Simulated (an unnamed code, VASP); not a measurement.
Two plane-wave programs on HgH8

The input INCAR:

```
PREC = Accurate
ENCUT = 600
EDIFF = 1E-7
ISMEAR = 0
SIGMA = 0.02
LREAL = False
LASPH = True
NELM = 100
ALGO = Normal
ISIF = 3
LWAVE = False
LCHARG = False
GGA = PE
IBRION = 2
NSW = 100
EDIFFG = -0.01
```

File KPOINTS:

```
Automatic mesh
0
Gamma
  4 4 6
```

POSCAR

```
HgH8
1.0
    5.6355784226     -3.7512626066      0.0000000000
    5.6355784226      3.7512626066      0.0000000000
   -2.2396910668      0.0000000000      4.6793206258
Hg H
1 8
Direct
    0.3834294598      0.3834294598      0.5980425371
    0.7688086723      0.3571951231      0.2082856511
    0.8731267076      0.3703324924      0.3217834778
    0.3703324924      0.8731267076      0.3217834778
    0.3571951231      0.7688086723      0.2082856511
    0.7613699088      0.7613699088      0.9868350285
    0.0497251673      0.0497251673      0.7898110010
    0.8221020577      0.8221020577      0.9611983004
    0.0067684510      0.0067684510      0.6317528251
```

Input for the unnamed code:

```yaml
crystal:
  lattice:
    - [5.6355784226, -3.7512626066, 0.0]
    - [5.6355784226, 3.7512626066, 0.0]
    - [-2.2396910668, 0.0, 4.6793206258]
  atoms:
    - { symbol: Hg, position: [0.3834294598, 0.3834294598, 0.5980425371] }
    - { symbol: H, position: [0.7688086723, 0.3571951231, 0.2082856511] }
    - { symbol: H, position: [0.8731267076, 0.3703324924, 0.3217834778] }
    - { symbol: H, position: [0.3703324924, 0.8731267076, 0.3217834778] }
    - { symbol: H, position: [0.3571951231, 0.7688086723, 0.2082856511] }
    - { symbol: H, position: [0.7613699088, 0.7613699088, 0.9868350285] }
    - { symbol: H, position: [0.0497251673, 0.0497251673, 0.789811001] }
    - { symbol: H, position: [0.8221020577, 0.8221020577, 0.9611983004] }
    - { symbol: H, position: [0.006768451, 0.006768451, 0.6317528251] }
basis:
  ecutwfc: 420
kpoints:
  mp_grid: { grid: [4, 4, 6] }
hamiltonian:
  xc: pbe
scf:
  occupations: { method: gaussian, width: 0.02 }
output:
  forces: true
  stress: true
  eigenvalues: true
relax:
  adjacent_minimum: "off"
  f_tol: 0.01
  max_steps: 80
  cell: { stress_tol: 0.05 }
```

Change from the starting cell: species swapped into the LiO8 type (Cm, No. 8).

Alike in both runs: task relaxation of cell and atoms; functional PBE; k mesh 4 × 4 × 6; occupations gaussian, width 0.02 eV; no spin polarisation.

|  | VASP | unnamed code |
| --- | --- | --- |
| version | VASP 6.6.1 | unnamed code |
| potentials or method | VASP PAW PBE potentials, release 64 (Hg, H) | scalar-relativistic, plane waves, PAW |
| plane-wave cutoff (eV) | 600 | 420 |
| valence electrons in the cell | 20 | 28 |

```csv
,VASP,unnamed code,unnamed code less VASP
"gap on the k mesh at the Fermi level, each at its own relaxed structure (eV)",4.79,4.55,-0.241
relaxed volume (Å³/atom),21.99,23.35,+1.367
relaxed length of the cell vector where the two differ most in proportion (Å),5.187,4.785,-0.4027
```

One of these differences is far larger than is usual between the two programs; its cause wasn't traced. VASP's potentials hold 20 valence electrons a cell and the unnamed code's 28, so a difference there can come from the potentials and not from the codes.

Spin-orbit coupling is off throughout.

Run times:

|  | unnamed code | VASP |
| --- | --- | --- |
| wall time | 180 s | not given |
| run on | 1 thread | 1 core |
| processor | AMD EPYC 7B13 (Zen 3) | Intel Xeon 8259CL |
| launch command | `dft run input.yaml --threads 1 --pin off --max-ram 2560MiB --backend cpu --events-out ev --progress --plain --runs-dir out` | `mpirun -np 1 vasp_std > vasp.out` |

Each time is that of a single run on a shared host, so it is rough. The unnamed code's time covers its whole relaxation, of 21 steps. The unnamed code was a development build. These times show the scale of the cost.
